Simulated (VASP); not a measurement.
Runs of VASP 6.6.1 on TaN. The structure is that of space group R-3m (No. 166), or close to it. The cells are those of the table. 

| potentials or basis | cell | cutoff (eV) | gap on the mesh (eV) | pressure (GPa) |
| --- | --- | --- | --- | --- |
| VASP PAW PBE potentials, release 64 (Ta_pv, N) | a = 3.219 Å, angles 52.2°, 2 atoms | 520 | none | (c) |
| VASP PAW PBE potentials, release 64 (Ta_pv, N) | a = 3.288 Å, angles 54.7°, 2 atoms | 520 | none | -14.8 |
| VASP PAW PBE potentials, release 64 (Ta_pv, N) | a = 3.007 Å, angles 65.4°, 2 atoms | 520 | none | (b) |
| VASP PAW PBE potentials, release 64 (Ta_pv, N) | a = 3.368 Å, angles 52.2°, 2 atoms | 520 | none | -14.0 |
| VASP PAW PBE potentials, release 64 (Ta_pv, N) | a = 2.899 Å, angles 65.4°, 2 atoms | 520 | none | 37.8 |
| VASP PAW PBE potentials, release 64 (Ta_pv, N) | a = 2.853 Å, angles 68.1°, 2 atoms | 520 | none | 37.7 |
| VASP PAW PBE potentials, release 64 (Ta_pv, N) | a = 2.985 Å, angles 68.1°, 2 atoms | 520 | none | (a) |
| VASP PAW PBE potentials, release 64 (Ta_sv_GW, N) | a = 2.927 Å, angles 65.4°, 2 atoms | 700 | none | 22.9 |

Alike in all rows: task single point; level PBEsol; no spin polarisation; k mesh 20 × 20 × 20; smearing gaussian 0.15 eV.

Task: Estimate the missing entries.

Result: (a) -14.6; (b) -7.3; (c) 38.8.

Caveats: the PAW data sets were made with another functional, which shifts forces and pressure a little; spin-orbit coupling is left out, which moves the levels of the heavy elements; the cell stands under pressure (at least some runs); the cell stands under tension (at least some runs).

A k mesh can miss the band edges, and the runs leave out spin-orbit coupling on Ta.

A gap of «none» marks levels without a gap at the run's occupations.

The runs don't all hold the same shells in valence.

Time and hardware: 8 timed runs behind this (PBEsol single point; inputs of 2 atoms) took 67 s to 12 min of wall time each (median 84 s), on one MPI rank of various AMD EPYC and Intel Xeon processors. Launch command: `mpirun -np 1 vasp_std > vasp.out`. The hosts were shared, so the times are rough.
